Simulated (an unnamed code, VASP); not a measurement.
AlB3P4: VASP beside the unnamed code

```
CELL_PARAMETERS angstrom
3.20543 1.85065 2.61876
-3.20543 1.85065 2.61876
0.00000 -3.70131 2.61876
ATOMIC_POSITIONS crystal
Al 0.50000 0.50000 0.50000
B 0.50000 0.50000 0.00000
B 0.00000 0.50000 0.50000
B 0.50000 0.00000 0.50000
P 0.00000 0.00000 0.50000
P 0.50000 0.00000 0.00000
P 0.00000 0.50000 0.00000
P 0.00000 0.00000 0.00000
```

Alike in both runs: functional PBE; k mesh 3 × 3 × 3; occupations gaussian, width 0.2 eV; no spin polarisation.

The unnamed code relaxed the structure, and its values are those at the end. VASP's run is a single point on that final structure, the one shown.

|  | VASP | unnamed code |
| --- | --- | --- |
| version | VASP 6.6.1 | unnamed code |
| potentials or method | VASP PAW PBE potentials, release 64 (Al, B, P) | scalar-relativistic, plane waves, PAW |
| plane-wave cutoff (eV) | 500 | 420 |
| valence electrons in the cell | 32 | 32 |

|  | VASP | unnamed code | unnamed code less VASP |
| --- | --- | --- | --- |
| gap on the k mesh at the Fermi level (eV) | none | none | - |
| pressure (GPa) | -0.1 | 0.1 | +0.22 |

A gap of «none» marks a metal or a gap that the smearing closes.

The k mesh is coarse, so the values compare programs but aren't converged.

Run times:

- unnamed code: 23 s of wall time on 1 thread of an Arm Neoverse V2, started by `dft run input.yaml --threads 1 --pin off --max-ram 2560MiB --backend cpu --events-out ev --progress --plain --runs-dir out`.

Each run was timed once on a host shared with other jobs, which can slow it. The unnamed code's time covers its whole relaxation, of 14 steps. The unnamed code was a development build.
